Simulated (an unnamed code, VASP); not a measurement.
## Sn5PbS6 in VASP and in the unnamed code

```xyz
12
Lattice="4.1551 0.0000 0.0000 0.0000 4.1551 0.0000 0.0000 0.0000 17.6316" Properties=species:S:1:pos:R:3 pbc="T T T"
Sn    0.0000    0.0000   11.7399
Sn    2.0776    2.0776   14.6592
Sn    2.0776    2.0776    2.9724
Sn    0.0000    0.0000    5.8916
Sn    2.0776    2.0776    8.8158
Pb    0.0000    0.0000    0.0000
S     0.0000    0.0000   14.6252
S     2.0776    2.0776    0.0000
S     0.0000    0.0000    3.0063
S     2.0776    2.0776    5.8825
S     0.0000    0.0000    8.8158
S     2.0776    2.0776   11.7490
```

Alike in both runs: functional PBE; k mesh 8 × 8 × 2; occupations gaussian, width 0.02 eV; no spin polarisation.

The unnamed code relaxed the structure, and its values are those at the end. VASP's run is a single point on that final structure, the one shown.

```csv
,VASP,unnamed code
version,VASP 6.6.1,unnamed code
potentials or method,"VASP PAW PBE potentials, release 64 (Sn_d, Pb_d, S)","scalar-relativistic, plane waves, PAW"
plane-wave cutoff (eV),520,420
valence electrons in the cell,120,120
```

```csv
,VASP,unnamed code,unnamed code less VASP
gap on the k mesh at the Fermi level (eV),0.25,0.26,+0.002
least direct gap on the mesh (eV),0.25,0.26,+0.002
pressure (GPa),-0.1,0.0,+0.06
```

With one functional, cell and mesh, what is left measures potentials, basis and numerics.

Spin-orbit coupling is off throughout.

Run times:

|  | VASP | unnamed code |
| --- | --- | --- |
| wall time | not given | 17 s |
| run on | 1 core | 4 threads |
| processor | Intel Xeon Platinum 8259CL (Skylake/Cascade Lake) | Intel Xeon 6975P-C (Granite Rapids) |
| launch command | `mpirun -np 1 vasp_std > vasp.out` | `dft run input.yaml --threads 4 --pin off --max-ram 8192MiB --backend cpu --events-out ev --progress --plain --runs-dir out` |

Each time is that of a single run on a host shared with other jobs, which can slow it. The unnamed code's time covers its whole relaxation, of 2 steps. The unnamed code was a development build. These times show the scale of the cost.
